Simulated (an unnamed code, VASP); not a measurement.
# Two plane-wave programs on InO5

The input INCAR:

```
PREC = Accurate
ENCUT = 520
EDIFF = 1E-6
ISMEAR = 0
SIGMA = 0.1
LREAL = False
LASPH = True
NELM = 150
ALGO = Normal
ISIF = 2
LWAVE = False
LCHARG = False
ISPIN = 2
MAGMOM = 0 1 1 1 1 1
LORBIT = 11
GGA = PE
NBANDS = 34
```

File KPOINTS:

```
regular mesh
0
Gamma
  6 6 4
```

Contents of POSCAR:

```
InO5
1.0
    4.6683712200      0.0000000000      0.0000000000
   -2.3341856100      4.0429280700      0.0000000000
    0.0000000000      0.0000000000      3.8919082600
In O
1 5
Direct
    0.0000000000      0.0000000000      0.0000000000
    0.5000000000      0.0000000000      0.5000000000
    0.5000000000      0.5000000000      0.5000000000
    0.0000000000      0.5000000000      0.5000000000
    0.3333333300      0.6666666700      0.0000000000
    0.6666666700      0.3333333300      0.0000000000
```

Input for the unnamed code:

```yaml
crystal:
  lattice:
    - [4.66837122, 0.0, 0.0]
    - [-2.33418561, 4.04292807, 0.0]
    - [0.0, 0.0, 3.89190826]
  atoms:
    - { symbol: In, position: [0.0, 0.0, 0.0] }
    - { symbol: O, position: [0.5, 0.0, 0.5], spin: 1.0 }
    - { symbol: O, position: [0.5, 0.5, 0.5], spin: 1.0 }
    - { symbol: O, position: [0.0, 0.5, 0.5], spin: 1.0 }
    - { symbol: O, position: [0.33333333, 0.66666667, 0.0], spin: 1.0 }
    - { symbol: O, position: [0.66666667, 0.33333333, 0.0], spin: 1.0 }
basis:
  ecutwfc: 420
kpoints:
  mp_grid: { grid: [6, 6, 4] }
hamiltonian:
  xc: pbe
scf:
  occupations: { method: gaussian, width: 0.1 }
  lower_state_search: "off"
output:
  forces: true
  stress: true
  eigenvalues: true
  populations: true
magnetization:
  spin_polarized: true
```

Change from the starting cell: species swapped into the YFe5 type (P6/mmm, No. 191).

Alike in both runs: task single point; functional PBE; k mesh 6 × 6 × 4; occupations gaussian, width 0.1 eV; collinear spin.

```csv
,VASP,unnamed code
version,VASP 6.6.1,unnamed code
potentials or method,"VASP PAW PBE potentials, release 64 (In_d, O)","scalar-relativistic, plane waves, PAW"
plane-wave cutoff (eV),520,420
valence electrons in the cell,43,43
```

|  | VASP | unnamed code | unnamed code less VASP |
| --- | --- | --- | --- |
| gap on the k mesh at the Fermi level (eV) | none | none | - |
| pressure (GPa) | -14.4 | -14.3 | +0.15 |
| traceless stress, the component that is largest in VASP (GPa) | 12.58 | 12.56 | -0.025 |
| net moment per atom (μB) | 0.56 | 0.55 | -0.002 |
| size of the moment on the site where the two differ most (μB) | 0.67 | 0.75 | +0.081 |

Site moments also hang on the region over which each program counts them. A gap of «none» marks a metal or a gap that the smearing closes. The functional is the same, so the differences come from potentials, cutoffs and numerics.

The k mesh is coarse, so the values compare programs but aren't converged.

Run times:

|  | unnamed code | VASP |
| --- | --- | --- |
| wall time | 11 s | not given |
| run on | 1 thread | 1 core |
| processor | Arm Neoverse V2 | Intel Xeon 8259CL |
| launch command | `dft run input.yaml --threads 1 --pin off --max-ram 2560MiB --backend cpu --events-out ev --progress --plain --runs-dir out` | `mpirun -np 1 vasp_std > vasp.out` |

Each run was timed once on a shared host, so it is rough. A time includes anything else that the run computed. The unnamed code was a development build. These times show the scale of the cost.
